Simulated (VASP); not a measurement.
Here is a VASP 6.6.1 calculation.

File INCAR:

```
  PREC = Accurate
  ENCUT = 520
  EDIFF = 1E-6
  ISMEAR = 0
  SIGMA = 0.04
  LREAL = False
  LASPH = True
  NELM = 120
  ALGO = Normal
  ISIF = 2
  LWAVE = False
  LCHARG = False
  LDIPOL = True
  IDIPOL = 3
  DIPOL = 0.5 0.5 0.618
  GGA = PS
  IVDW = 12
  NBANDS = 26
  GGA_COMPAT = False
  NELMDL = -8
```

File KPOINTS:

```
regular mesh
0
Gamma
  12 12 1
```

File POSCAR:

```
Hf2CO2
1.0
    3.2353116643      0.0000000000      0.0000000000
   -1.6176558322      2.8018620904      0.0000000000
    0.0000000000      0.0000000000     26.1400000000
O Hf C
2 2 1
Direct
    0.0000000000      0.0000000000      0.5308612353
    0.3333333333      0.6666666667      0.7060703576
    0.3333333333      0.6666666667      0.5661317819
    0.0000000000      0.0000000000      0.6704773522
    0.6666666667      0.3333333333      0.6182889572
```

Potentials or basis: VASP PAW PBE potentials, release 64 (O, Hf_pv, C).

Run with:

```bash
$ cat potpaw_PBE.64/O/POTCAR potpaw_PBE.64/Hf_pv/POTCAR potpaw_PBE.64/C/POTCAR > POTCAR
$ mpirun -np 1 vasp_std > vasp.out
```

(1) Predict the band gap on the k mesh.

(2) Estimate the largest force.

Answers

(1) 0.96 eV (least direct gap 2.11 eV).

(2) 0.167 eV/Å.

Caveat: the PAW data sets were made with another functional, which shifts forces and pressure a little; spin-orbit coupling is left out, which moves the levels of the heavy elements.

Cost: the PBEsol+D3(BJ) single point behind this (5 atoms in its input) took 7.8 min of wall time on one MPI rank of Intel Xeon 8259CL. The host was shared, so the time is rough.
